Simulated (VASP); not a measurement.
Input of a VASP 6.6.1 run:

File POSCAR:

```
Te2Mo
1.0
    3.5613615028      0.0000000000      0.0000000000
   -1.7806807514      3.0842295335      0.0000000000
    0.0000000000      0.0000000000     31.5341825584
Mo Te
1 2
Direct
    0.3333333333      0.6666666667      0.2854045759
    0.6666666667      0.3333333333      0.3421377286
    0.6666666667      0.3333333333      0.2286714232
```

File INCAR.step1:

```
PREC     = Accurate       # precision mode
ENCUT    = 520            # plane-wave cutoff, eV
ISMEAR   = 0              # smearing method
SIGMA    = 0.01           # smearing width, eV
LREAL    = False          # projectors in reciprocal space
LASPH    = True           # aspherical terms in the spheres
NELM     = 100            # most SCF steps
LDIPOL   = True         
IDIPOL   = 3            
DIPOL    = 0.5 0.5 0.285
NBANDS   = 20             # bands
GGA      = PE             # functional
ALGO     = Normal         # electronic algorithm
EDIFF    = 1E-4           # SCF threshold, eV
LWAVE    = True           # write WAVECAR
LCHARG   = False          # write CHGCAR
```

The input INCAR.step2:

```
PREC     = Accurate       # precision mode
ENCUT    = 520            # plane-wave cutoff, eV
EDIFF    = 1E-7           # SCF threshold, eV
ISMEAR   = 0              # smearing method
SIGMA    = 0.01           # smearing width, eV
LREAL    = False          # projectors in reciprocal space
LASPH    = True           # aspherical terms in the spheres
NELM     = 100            # most SCF steps
ALGO     = Normal         # electronic algorithm
ISIF     = 2              # what is computed and relaxed
LWAVE    = False          # write WAVECAR
LCHARG   = True           # write CHGCAR
LDIPOL   = True         
IDIPOL   = 3            
DIPOL    = 0.5 0.5 0.285
METAGGA  = R2SCAN         # meta-GGA
LMIXTAU  = True         
LELF     = True           # ELF
LVHAR    = True         
LVACPOTAV= True         
NBANDS   = 20             # bands
ISTART   = 1
```

The input KPOINTS:

```
regular mesh
0
Gamma
  12 12 1
```

Potentials or basis: VASP PAW PBE potentials, release 64 (Mo_sv, Te).

Launch:

```console
$ cat potpaw_PBE.64/Mo_sv/POTCAR potpaw_PBE.64/Te/POTCAR > POTCAR
$ cp INCAR.step1 INCAR
$ mpirun -np 1 vasp_std > vasp.out
$ cp INCAR.step2 INCAR
$ mpirun -np 1 vasp_std > vasp.out
```

(1) What does it give for the band gap on the k mesh?

(2) Estimate the largest force.

(3) Predict the ionisation potential of the upper face.

## Answers

(1) 1.12 eV, direct.

(2) 0.026 eV/Å.

(3) 5.06 eV.

Caveat: the PAW data sets were made with another functional, which shifts forces and pressure a little; spin-orbit coupling is left out, which moves the levels of the heavy elements.

The r2SCAN single point behind this (3 atoms in its input) needed 9.1 min on one MPI rank of Intel Xeon 6975P-C (Granite Rapids). The host was shared with other jobs.
